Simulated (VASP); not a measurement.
Set up this calculation in VASP 6.6.1, as the native input.

| Item | Value |
| --- | --- |
| Task | relaxation of cell and atoms |
| Functional | PBEsol |
| Potentials or basis | VASP PAW PBE potentials, release 64 (K_sv) |
| Cutoff | 500 eV |
| k mesh | 12 × 12 × 12 |
| Occupations | fermi-dirac, width 0.08 eV |
| Spin | no spin polarisation |
| Target pressure | 2.8 GPa |
| Dipole correction | no |
| Further INCAR settings | ALGO = Normal; EDIFF = 1e-07; IBRION = 2; EDIFFG = -0.005; NSW = 60; ISIF = 3 |

The structure of K lies in POSCAR:

```
K
1.0
   -2.3007182540      2.3007182540      2.3007182540
    2.3007182540     -2.3007182540      2.3007182540
    2.3007182540      2.3007182540     -2.3007182540
K
1
Direct
    0.0000000000      0.0000000000      0.0000000000
```

The input as run:

INCAR

```
SYSTEM = K
PREC     = Accurate       ! precision mode
ENCUT    = 500            ! plane-wave cutoff, eV
EDIFF    = 1E-7           ! SCF threshold, eV
ISMEAR   = -1             ! smearing method
SIGMA    = 0.08           ! smearing width, eV
LREAL    = .False.        ! projectors in reciprocal space
LASPH    = .True.         ! aspherical terms in the spheres
NELM     = 120            ! most SCF steps
ALGO     = Normal         ! electronic algorithm
ISIF     = 3              ! what is computed and relaxed
LWAVE    = .False.        ! write WAVECAR
LCHARG   = .False.        ! write CHGCAR
GGA      = PS             ! functional
IBRION   = 2              ! ionic algorithm
NSW      = 60             ! ionic steps
EDIFFG   = -0.005         ! ionic threshold
PSTRESS  = 28.0         
GGA_COMPAT= .False.      
NELMIN   = 4
```

KPOINTS

```
regular mesh
0
Gamma
  12 12 12
  0 0 0
```

Potentials or basis: VASP PAW PBE potentials, release 64 (K_sv).

Command:

```bash
$ cat potpaw_PBE.64/K_sv/POTCAR > POTCAR
$ mpirun -np 1 vasp_std > vasp.out
```

It gave:

* Pressure after relaxing: 2.8 GPa
* Band gap on the k mesh: zero (an odd number of electrons rules out a gap without spin polarisation)

Caveat: the cell is relaxed towards a set pressure, so the run minimises the enthalpy, not the energy; the PAW data sets were made with another functional, which shifts forces and pressure a little.

Wall time 29 s on 1 thread of Intel Xeon 8481C, on a shared host, peak memory 0.18 GiB.
